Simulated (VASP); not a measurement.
# CuO: single point with PBEsol

The system is CuO.

```
Cu O
1.0
     1.98669   -1.99013    0.00000
     1.98669    1.99013    0.00000
     0.00000    0.00000    5.08841
Cu O
2 2
Direct
  0.00000 0.50000 0.00000
  0.50000 0.00000 0.50000
  0.50000 0.50000 0.25000
  0.50000 0.50000 0.75000
```

- Program: VASP 6.6.1
- Task: single point
- Functional: PBEsol
- Potentials or basis: VASP PAW PBE potentials, release 64 (Cu, O)
- Cutoff: 520 eV
- k mesh: 14 × 14 × 8
- Occupations: gaussian, width 0.1 eV
- Spin: no spin polarisation

| Item | Value |
| --- | --- |
| Pressure | 10.9 GPa |
| Band gap on the k mesh | zero (bands 17 and 18 overlap by 1.20 eV) |

Stress tensor (GPa, compression positive):
```
10.70  0.00  0.00
 0.00 10.71  0.00
 0.00  0.00 11.32
```

Levels at points of the mesh, in eV from the Fermi level:
```csv
k point,band 13,band 14,band 15,band 16,band 17,band 18,band 19,band 20,band 21,band 22
"(0.00, 0.00, 0.00)",-2.71,-2.66,-2.56,-2.25,0.69,0.70,1.62,6.14,7.58,13.84
"(0.50, 0.00, 0.00)",-2.47,-2.15,-1.75,-1.67,0.23,0.44,3.23,6.22,6.84,11.30
"(0.50, 0.50, 0.00)",-2.57,-2.57,-1.69,-1.28,-1.28,1.26,1.77,7.06,10.22,10.25
"(0.00, 0.00, 0.50)",-2.61,-2.61,-1.70,-1.70,0.04,0.04,3.70,3.70,11.75,11.75
"(0.50, 0.00, 0.50)",-2.68,-2.65,-2.23,-2.00,-0.08,0.71,4.07,6.15,8.40,9.63
"(0.50, 0.50, 0.50)",-2.23,-2.23,-1.53,-1.53,-0.48,-0.48,3.75,3.75,11.47,11.47
```

It took 95 s on 1 thread of Intel(R) Xeon(R) 6975P-C (Granite Rapids) (shared host), peak memory 0.35 GiB.

Caveat: the cell stands under pressure; the PAW data sets were made with another functional, which shifts forces and pressure a little; semilocal functionals often make such compounds metallic where correlation or magnetic order opens a gap, which also shifts bond lengths. With open d or f shells a metallic result of PBEsol can be an artefact of self-interaction; +U or a hybrid may open a gap.
